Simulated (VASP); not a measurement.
Set up this calculation in VASP 6.6.1, as the native input.

```
Task                   : relaxation of cell and atoms
Functional             : PBE
Dispersion             : D3(BJ)
Potentials or basis    : VASP PAW PBE potentials, release 64 (H, C)
Cutoff                 : 600 eV
k mesh                 : 18 × 18 × 12
Occupations            : gaussian, width 0.1 eV
Spin                   : no spin polarisation
Dipole correction      : no
Further INCAR settings : ALGO = Normal; EDIFF = 1e-07; IBRION = 2; EDIFFG = -0.01; NSW = 100; ISIF = 3
```

The structure of HC2 lies in POSCAR:

```
HC2
1.0
    2.9632977513      0.0000000000      0.0000000000
   -1.4816488757      2.5662911316      0.0000000000
    0.0000000000      0.0000000000      3.9929018400
H C
1 2
Direct
    0.0000000000      0.0000000000      0.0000000000
    0.0000000000      0.0000000000      0.6589799362
    0.0000000000      0.0000000000      0.3410200638
```

The cell was generated, and may not be a known phase.

These files were run (other wordings do the same):

INCAR

```
SYSTEM = HC2
  ALGO = Normal
  EDIFF = 1E-7
  EDIFFG = -0.01
  ENCUT = 600
  GGA = PE
  GGA_COMPAT = .FALSE.
  IBRION = 2
  ISIF = 3
  ISMEAR = 0
  IVDW = 12
  LASPH = .TRUE.
  LCHARG = .FALSE.
  LREAL = .FALSE.
  LWAVE = .FALSE.
  NELM = 120
  NELMIN = 4
  NSW = 100
  PREC = Accurate
  SIGMA = 0.1
```

KPOINTS

```
k-points
0
G
  18 18 12
  0 0 0
```

Potentials or basis: VASP PAW PBE potentials, release 64 (H, C).

Run with:

```sh
$ cat potpaw_PBE.64/H/POTCAR potpaw_PBE.64/C/POTCAR > POTCAR
$ mpirun -np 1 vasp_std > vasp.out
```

Results of the run:

```yaml
Relaxed_volume: 9.61 Å³/atom
Relaxed_cell: a = 2.874 Å, b = 2.874 Å, c = 4.032 Å, α = 90.00°, β = 90.00°, γ = 120.00°
Space_group_after_relaxing_to_0.1_Å: P6/mmm (No. 191)
Energy_gained_by_relaxing: 2.5 meV/atom
Ionic_steps: 14
Pressure_after_relaxing: 0.0 GPa
Band_gap_on_the_k_mesh: zero (an odd number of electrons rules out a gap without spin polarisation)
Dispersion_energy_per_atom: -0.118 eV
```

Caveat: an odd number of electrons without spin polarisation forces a metal; a magnetic or distorted state may lie lower.

It took 7.2 min on 1 thread of Intel(R) Xeon(R) Processor (Emerald Rapids), with other jobs on the host, peak memory 0.22 GiB.
